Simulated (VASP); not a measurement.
Write the native input for VASP 6.6.1 that does the following.

```
Task                   : relaxation of shape and atoms at fixed volume
Functional             : PBE
Dispersion             : D3(BJ)
Potentials or basis    : VASP PAW PBE potentials, release 64 (Ti_sv, Te)
Cutoff                 : 600 eV
k mesh                 : 15 × 15 × 8
Occupations            : gaussian, width 0.1 eV
Spin                   : no spin polarisation
Dipole correction      : no
Further INCAR settings : ALGO = Normal; EDIFF = 1e-07; IBRION = 2; EDIFFG = -0.01; NSW = 50; ISIF = 4
```

The structure of TiTe2 lies in POSCAR:

```
TiTe2
1.0
    3.7953165164      0.0000000000      0.0000000000
   -1.8976582582      3.2868405186      0.0000000000
    0.0000000000      0.0000000000      6.6594909527
Ti Te
1 2
Direct
    0.0000000000      0.0000000000      0.0000000000
    0.6666666667      0.3333333333      0.2625541036
    0.3333333333      0.6666666667      0.7374458964
```

These files were run (other wordings do the same):

INCAR

```
PREC = Accurate
ENCUT = 600
EDIFF = 1E-7
ISMEAR = 0
SIGMA = 0.1
LREAL = False
LASPH = True
NELM = 60
ALGO = Normal
ISIF = 4
LWAVE = False
LCHARG = False
GGA = PE
IVDW = 12
IBRION = 2
NSW = 50
EDIFFG = -0.01
```

KPOINTS

```
Automatic mesh
0
Gamma
  15 15 8
```

Potentials or basis: VASP PAW PBE potentials, release 64 (Ti_sv, Te).

Command:

```bash
$ cat potpaw_PBE.64/Ti_sv/POTCAR potpaw_PBE.64/Te/POTCAR > POTCAR
$ mpirun -np 1 vasp_std > vasp.out
```

Results of the run:

* Energy gained by relaxing: 4.5 meV/atom
* Ionic steps: 5
* Pressure after relaxing: -2.6 GPa
* Largest force after relaxing: 0.009 eV/Å
* Band gap on the k mesh: zero (bands 12 and 13 overlap by 0.66 eV)
* Dispersion energy per atom: -0.475 eV

Caveat: spin-orbit coupling is left out, which moves the levels of the heavy elements.

Run time: 14 min on 1 thread of AMD EPYC 7R13 Processor (Zen 3), with other jobs on the host, peak memory 0.45 GiB.
